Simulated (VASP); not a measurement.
# Si5Ge2 (R32) in VASP: a series of runs

The runs below take Si5Ge2 through relaxation of shape and atoms at fixed volume, relaxation of cell and atoms, with PBE.

Everything below comes from runs of VASP 6.6.1. Logs are shortened: lines on timing, memory, paths and dates and some standing lists are left out, and cuts for length are marked.

### Step 1. The cell of the first run

Symmetry: R32, No. 155, trigonal system. The conventional cell has a = 6.512 Å, b = 6.512 Å, c = 12.948 Å, α = 90.00°, β = 90.00°, γ = 120.00°. Si (site symmetry 3) has 4 Si at 2.35 to 2.96 Å and 1 Ge at 2.41 Å within 3.1 Å. Within 3.2 Å of Si (site symmetry 2) lie 4 Si at 2.35 to 3.16 Å and 2 Ge at 2.40 Å. Ge (site symmetry 3) has 4 Si at 2.40 to 2.41 Å within 3.2 Å.

### Step 2. Relaxation of shape and atoms at fixed volume, PBE (22.64 Å³/atom)

Input file INCAR:

```
SYSTEM = Si5Ge2
PREC     = Accurate       ! precision mode
ENCUT    = 600            ! plane-wave cutoff, eV
EDIFF    = 1E-6           ! SCF threshold, eV
ISMEAR   = 0              ! smearing method
SIGMA    = 0.02           ! smearing width, eV
LREAL    = .False.        ! projectors in reciprocal space
LASPH    = .True.         ! aspherical terms in the spheres
NELM     = 100            ! most SCF steps
ALGO     = Normal         ! electronic algorithm
ISIF     = 4              ! what is computed and relaxed
LWAVE    = .False.        ! write WAVECAR
LCHARG   = .False.        ! write CHGCAR
GGA      = PE             ! functional
IBRION   = 2              ! ionic algorithm
NSW      = 50             ! ionic steps
EDIFFG   = -0.01          ! ionic threshold
```

Input file KPOINTS:

```
regular mesh
0
Gamma
  6 6 6
  0 0 0
```

Input file POSCAR:

```
Si5Ge2
1.0
    3.2559141305      1.8798028997      4.3160569205
   -3.2559141305      1.8798028997      4.3160569205
    0.0000000000     -3.7596057994      4.3160569205
Si Ge
5 2
Direct
    0.1143296082      0.1143296082      0.1143296082
    0.8856703918      0.8856703918      0.8856703918
    0.7196422028      0.0000000000      0.2803577972
    0.2803577972      0.7196422028      0.0000000000
    0.0000000000      0.2803577972      0.7196422028
    0.6997211506      0.6997211506      0.6997211506
    0.3002788494      0.3002788494      0.3002788494
```

Potentials or basis: VASP PAW PBE potentials, release 64 (Si, Ge_d).

On the command line:

```
$ cat potpaw_PBE.64/Si/POTCAR potpaw_PBE.64/Ge_d/POTCAR > POTCAR
$ mpirun -np 1 vasp_std > vasp.out
```

OUTCAR:

```text
SYSTEM = Si5Ge2
   PREC = Accurate
   ENCUT = 600
   EDIFF = 1E-6
   ISMEAR = 0
   LREAL = .False.
   LASPH = .True.
   NELM = 100
   ISIF = 4
   GGA = PE
   IBRION = 2
   NSW = 50
   EDIFFG = -0.01

 ion  position               nearest neighbor table
   1  0.114  0.114  0.114-   3 2.35   5 2.35   4 2.35   7 2.41   2 2.96
   2  0.886  0.886  0.886-   3 2.35   5 2.35   4 2.35   6 2.41   1 2.96
   3  0.720  0.000  0.280-   1 2.35   2 2.35   6 2.40   7 2.40
   4  0.280  0.720  0.000-   1 2.35   2 2.35   6 2.40   7 2.40
   5  0.000  0.280  0.720-   1 2.35   2 2.35   7 2.40   6 2.40
   6  0.700  0.700  0.700-   3 2.40   4 2.40   5 2.40   2 2.41
   7  0.300  0.300  0.300-   5 2.40   4 2.40   3 2.40   1 2.41

  LATTYP: Found a trigonal (rhomboedric) cell.
 ALAT       =     5.7238957981
 COS(alpha) =     0.3528686451

  Lattice vectors:

 A1 = (   3.2559141305,   1.8798028997,   4.3160569205)
 A2 = (  -3.2559141305,   1.8798028997,   4.3160569205)
 A3 = (   0.0000000000,  -3.7596057994,   4.3160569205)

Analysis of symmetry for initial positions (statically):
=====================================================================
 Subroutine PRICEL returns:
 Original cell was already a primitive cell.

 Routine SETGRP: Setting up the symmetry group for a
 trigonal (rhombohedral) supercell.

 Subroutine GETGRP returns: Found  6 space group operations
 (whereof  6 operations were pure point group operations)
 out of a pool of 12 trial point group operations.

The static configuration has the point symmetry D_3 .

Analysis of symmetry for dynamics (positions and initial velocities):
=====================================================================
 Subroutine PRICEL returns:
 Original cell was already a primitive cell.

 Routine SETGRP: Setting up the symmetry group for a
 trigonal (rhombohedral) supercell.

 Subroutine GETGRP returns: Found  6 space group operations
 (whereof  6 operations were pure point group operations)
 out of a pool of 12 trial point group operations.

The dynamic configuration has the point symmetry D_3 .

 Subroutine INISYM returns: Found  6 space group operations
 (whereof  6 operations are pure point group operations),
 and found     1 'primitive' translations

----------------------------------------------------------------------------------------

                                     Primitive cell

  volume of cell :     158.4980

  direct lattice vectors                    reciprocal lattice vectors
     3.255914130  1.879802900  4.316056921     0.153566704  0.088661778  0.077230986
    -3.255914130  1.879802900  4.316056921    -0.153566704  0.088661778  0.077230986
     0.000000000 -3.759605799  4.316056921     0.000000000 -0.177323555  0.077230986

  length of vectors
     5.723895798  5.723895798  5.723895798     0.193412173  0.193412173  0.193412173

  position of ions in fractional coordinates (direct lattice)
     0.114329608  0.114329608  0.114329608
     0.885670392  0.885670392  0.885670392
     0.719642203  0.000000000  0.280357797
     0.280357797  0.719642203  0.000000000
     0.000000000  0.280357797  0.719642203
     0.699721151  0.699721151  0.699721151
     0.300278849  0.300278849  0.300278849

  ion indices of the primitive-cell ions
   primitive index   ion index
                 1           1
                 2           2
                 3           3
                 4           4
                 5           5
                 6           6
                 7           7

----------------------------------------------------------------------------------------

 KPOINTS: regular mesh

Automatic generation of k-mesh.
 Grid dimensions read from file:
 generate k-points for:    6    6    6

 Generating k-lattice:

  Cartesian coordinates                     Fractional coordinates (reciprocal lattice)
     0.025594451  0.014776963  0.012871831     0.166666667  0.000000000  0.000000000
    -0.025594451  0.014776963  0.012871831     0.000000000  0.166666667  0.000000000
     0.000000000 -0.029553926  0.012871831     0.000000000  0.000000000  0.166666667

  Length of vectors
     0.032235362  0.032235362  0.032235362

  Shift w.r.t. Gamma in fractional coordinates (k-lattice)
     0.000000000  0.000000000  0.000000000

 Subroutine IBZKPT returns following result:
 ===========================================

 Found     32 irreducible k-points:

 Following reciprocal coordinates:
            Coordinates               Weight
  0.000000  0.000000  0.000000      1.000000
  0.166667  0.000000  0.000000      6.000000
  0.333333  0.000000 -0.000000      6.000000
  0.500000  0.000000  0.000000      3.000000
  0.166667  0.166667  0.000000      6.000000
  0.333333  0.166667  0.000000     12.000000
[... 16 lines left out ...]
  0.500000  0.500000  0.166667      6.000000
 -0.333333  0.500000  0.166667     12.000000
 [... further k-points ...]
   k-points           NKPTS =     32   k-points in BZ     NKDIM =     32   number of bands    NBANDS=     28
   number of dos      NEDOS =    301   number of ions     NIONS =      7
   total plane-waves  NPLWV = 110592
   dimension x,y,z NGX =    48 NGY =   48 NGZ =   48
   dimension x,y,z NGXF=    96 NGYF=   96 NGZF=   96
   ions per type =               5   2
   NGX,Y,Z   is equivalent  to a cutoff of  13.94, 13.94, 13.94 a.u.
   NGXF,Y,Z  is equivalent  to a cutoff of  27.88, 27.88, 27.88 a.u.
 SYSTEM =  Si5Ge2
   PREC   = accura    normal or accurate (medium, high low for compatibility)
   ISTART =      0    job   : 0-new  1-cont  2-samecut
   ICHARG =      2    charge: 1-file 2-atom 10-const
   ISPIN  =      1    spin polarized calculation?
   LNONCOLLINEAR =      F non collinear calculations
   LSORBIT =      F    spin-orbit coupling
   LASPH  =      T    aspherical Exc in radial PAW
   ENCUT  =  600.0 eV  44.10 Ry    6.64 a.u.  11.43 11.43 11.43*2*pi/ulx,y,z
   NELM   =    100;   NELMIN=  2; NELMDL= -5     # of ELM steps
   EDIFF  = 0.1E-05   stopping-criterion for ELM
   LREAL  =      F    real-space projection
   EDIFFG = -.1E-01   stopping-criterion for IOM
   NSW    =     50    number of steps for IOM
   IBRION =      2    ionic relax: 0-MD 1-quasi-New 2-CG
   NFREE  =      1    steps in history (QN), initial steepest desc. (CG)
   ISIF   =      4    stress and relaxation
   ISYM   =      2    0-nonsym 1-usesym 2-fastsym
   POTIM  = 0.5000    time-step for ionic-motion
   TEBEG  =    0.0;   TEEND  =   0.0 temperature during run
   PSTRESS=    0.0 pullay stress
   NELECT =      48.0000    total number of electrons
   NUPDOWN=      -1.0000    fix difference up-down
   EMIN   =  10.00;   EMAX   =-10.00  energy-range for DOS
   EFERMI =   0.00;   METHOD = LEGACY
   ISMEAR =     0;   SIGMA  =   0.02  broadening in eV -4-tet -1-fermi 0-gaus
   EFERMI_NEDOS =   21; number of points for ismear=-14 and -15
   IALGO  =     38    algorithm
   IMIX   =      4    mixing-type and parameters
     AMIX     =   0.40;   BMIX     =  1.00
     AMIX_MAG =   1.60;   BMIX_MAG =  1.00
  volume/ion in A,a.u.               =      22.64       152.80
  Fermi-wavevector in a.u.,A,eV,Ry     =   1.099379  2.077525 16.444460  1.208634
  Thomas-Fermi vector in A             =   2.235772
   LORBIT       =      0    0 simple, 1 ext, 2 COOP (PROOUT), +10 PAW based schemes
   GGA     = PE    functional components
   LHFCALC =     F    Hartree Fock is set to
   AEXX    =    0.0000 exact exchange contribution
   IVDW    =     0    specifies the selected vdW correction
   LEPSILON=     F    determine dielectric tensor
   LRPA    =     F    only Hartree local field effects (RPA)
 conjugate gradient relaxation of ions
 non-spin polarized calculation
 Gauss-broadening in eV      SIGMA  =   0.02
  energy-cutoff  :      600.00
  volume of cell :      158.50
 maximum number of plane-waves:      5305
 NGX is ok and might be reduce to    48

--------------------------------------- Ionic step        1  -------------------------------------------

 number of electron      48.0000004 magnetization

 Free energy of the ion-electron system (eV)
  ---------------------------------------------------
  ext. energy  EPLUGINS =         0.00000000
  ---------------------------------------------------
  free energy    TOTEN  =       -34.77371666 eV

  energy without entropy =      -34.77371666  energy(sigma->0) =      -34.77371666

------------------------ aborting loop because EDIFF is reached ----------------------------------------

  FORCE on cell =-STRESS in cart. coord.  units (eV):
  Direction    XX          YY          ZZ          XY          YZ          ZX
  --------------------------------------------------------------------------------------
  -------------------------------------------------------------------------------------
  Total        2.2154349      2.2154349      2.0545442     -0.0000000      0.0000000      0.0000000
  in kB       22.3947340     22.3947340     20.7683693     -0.0000000      0.0000000      0.0000000
  external PRESSURE =      21.8526124 kB  Pullay stress =       0.0000000 kB
[... 313 lines left out ...]
  energy  without entropy=      -34.7810788234  energy(sigma->0) =      -34.78107882

--------------------------------------- Ionic step        9  -------------------------------------------

 number of electron      48.0000007 magnetization

 Free energy of the ion-electron system (eV)
  ---------------------------------------------------
  ext. energy  EPLUGINS =         0.00000000
  ---------------------------------------------------
  free energy    TOTEN  =       -34.78156942 eV

  energy without entropy =      -34.78156942  energy(sigma->0) =      -34.78156942

 E-fermi :   4.6833     XC(G=0):  -9.0480

 val. band max:        4.5551704582   @ k =   0.5000   0.5000   0.5000
 cond. band min:       5.2902224430   @ k =   0.5000   0.5000   0.0000
 fundamental gap:      0.7350519848
 Fermi energy:         4.6832927642

 k-point     1 :       0.0000    0.0000    0.0000
  band No.  band energies     occupation
      1     -19.6577      2.00000
      2     -19.6538      2.00000
      3     -19.6304      2.00000
      4     -19.6304      2.00000
      5     -19.6256      2.00000
      6     -19.6256      2.00000
[... 733 lines left out ...]
     27       6.8977      0.00000
     28       7.1080      0.00000

 [... further k-points ...]

------------------------ aborting loop because EDIFF is reached ----------------------------------------

  FORCE on cell =-STRESS in cart. coord.  units (eV):
  Direction    XX          YY          ZZ          XY          YZ          ZX
  --------------------------------------------------------------------------------------
  -------------------------------------------------------------------------------------
  Total        1.5685495      1.5685495      1.6709185      0.0000000      0.0000000     -0.0000000
  in kB       15.8556894     15.8556894     16.8904876      0.0000000      0.0000000     -0.0000000
  external PRESSURE =      16.2006221 kB  Pullay stress =       0.0000000 kB
[... 22 lines left out ...]
  FREE ENERGIE OF THE ION-ELECTRON SYSTEM (eV)
  ---------------------------------------------------
  free  energy   TOTEN  =       -34.7815694208 eV

  energy  without entropy=      -34.7815694208  energy(sigma->0) =      -34.78156942

 reached required accuracy - stopping structural energy minimisation
```

It took 11 min on 1 thread of Intel Xeon Platinum 8259CL at 2.50GHz (Skylake/Cascade Lake), shared host; peak memory 0.42 GiB.

What came out:

- Free energy: -34.7816 eV
- Energy gained by relaxing: 1.1 meV/atom
- Ionic steps: 9
- Pressure after relaxing: 1.6 GPa
- Largest force after relaxing: 0.010 eV/Å
- Band gap on the k mesh: 0.73 eV (least direct gap 1.46 eV)

Forces in eV/Å, atoms in the order of the input:
```
Si   0.000  0.000  0.006
Si   0.000  0.000 -0.006
Si   0.005  0.008  0.000
Si  -0.010  0.000  0.000
Si   0.005 -0.008  0.000
Ge   0.000  0.000 -0.007
Ge   0.000  0.000  0.007
```

Stress tensor (GPa, compression positive):
```
1.59 0.00 0.00
0.00 1.59 0.00
0.00 0.00 1.69
```

The path:
| step | energy change (eV) | largest force (eV/Å) | pressure (GPa) | volume (Å³) |
| --- | --- | --- | --- | --- |
| 1 | 0.0000 | 0.1794 | 2.19 | 158.50 |
| 2 | -0.0027 | 0.1097 | 1.99 | 158.50 |
| 3 | -0.0027 | 0.1099 | 2.00 | 158.50 |
| 4 | -0.0040 | 0.0802 | 1.95 | 158.50 |
| 5 | -0.0063 | 0.0565 | 1.78 | 158.50 |
| 6 | -0.0065 | 0.0644 | 1.73 | 158.50 |
| 7 | -0.0074 | 0.0233 | 1.65 | 158.50 |
| 8 | -0.0074 | 0.0222 | 1.65 | 158.50 |
| 9 | -0.0079 | 0.0096 | 1.62 | 158.50 |

Final structure:
```yaml
crystal:
  lattice:
    - [3.26820, 1.88690, 4.28366]
    - [-3.26820, 1.88690, 4.28366]
    - [0.00000, -3.77380, 4.28366]
  atoms:
    - { symbol: Si, position: [0.11619, 0.11619, 0.11619] }
    - { symbol: Si, position: [0.88381, 0.88381, 0.88381] }
    - { symbol: Si, position: [0.72013, 0.00000, 0.27987] }
    - { symbol: Si, position: [0.27987, 0.72013, 0.00000] }
    - { symbol: Si, position: [0.00000, 0.27987, 0.72013] }
    - { symbol: Ge, position: [0.69630, 0.69630, 0.69630] }
    - { symbol: Ge, position: [0.30370, 0.30370, 0.30370] }
```

A k mesh can miss the band edges.

[end of part 1 of 2]
